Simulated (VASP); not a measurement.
Set up this calculation in VASP 6.6.1, as the native input.

```
Task                   : single point
Functional             : PBE
Potentials or basis    : VASP PAW PBE potentials, release 64 (Sb, Se)
Cutoff                 : 500 eV
k mesh                 : 15 × 15 × 15
Occupations            : gaussian, width 0.1 eV
Spin                   : no spin polarisation
Dipole correction      : no
Further INCAR settings : ALGO = Normal; EDIFF = 1e-06; NBANDS = 12
```

The structure of SbSe lies in POSCAR:

```
SbSe
1.0
    1.9555040558      1.1290107931      3.9454790626
   -1.9555040558      1.1290107931      3.9454790626
    0.0000000000     -2.2580215859      3.9454790626
Sb Se
1 1
Direct
    0.2500054483      0.2500054483      0.2500054483
    0.7499925517      0.7499925517      0.7499925517
```

One way to write it, as run:

INCAR

```
SYSTEM = SbSe
PREC     = Accurate       ! precision mode
ENCUT    = 500            ! plane-wave cutoff, eV
EDIFF    = 1E-6           ! SCF threshold, eV
ISMEAR   = 0              ! smearing method
SIGMA    = 0.1            ! smearing width, eV
LREAL    = .False.        ! projectors in reciprocal space
LASPH    = .True.         ! aspherical terms in the spheres
NELM     = 120            ! most SCF steps
ALGO     = Normal         ! electronic algorithm
ISIF     = 2              ! what is computed and relaxed
LWAVE    = .False.        ! write WAVECAR
LCHARG   = .True.         ! write CHGCAR
GGA      = PE             ! functional
LELF     = .True.         ! ELF
LVHAR    = .True.       
NBANDS   = 12             ! bands
GGA_COMPAT= .False.
```

KPOINTS

```
Automatic mesh
0
Gamma
  15 15 15
  0 0 0
```

Potentials or basis: VASP PAW PBE potentials, release 64 (Sb, Se).

Launch:

```sh
$ cat potpaw_PBE.64/Sb/POTCAR potpaw_PBE.64/Se/POTCAR > POTCAR
$ mpirun -np 1 vasp_std > vasp.out
```

Results of the run:

The pressure is -0.1 GPa and the band gap on the k mesh is zero (an odd number of electrons rules out a gap without spin polarisation).

Caveat: spin-orbit coupling is left out, which moves the levels of the heavy elements.

Wall time 3.8 min on 1 thread of Intel Xeon 8259CL, with other jobs on the host, peak memory 0.38 GiB.
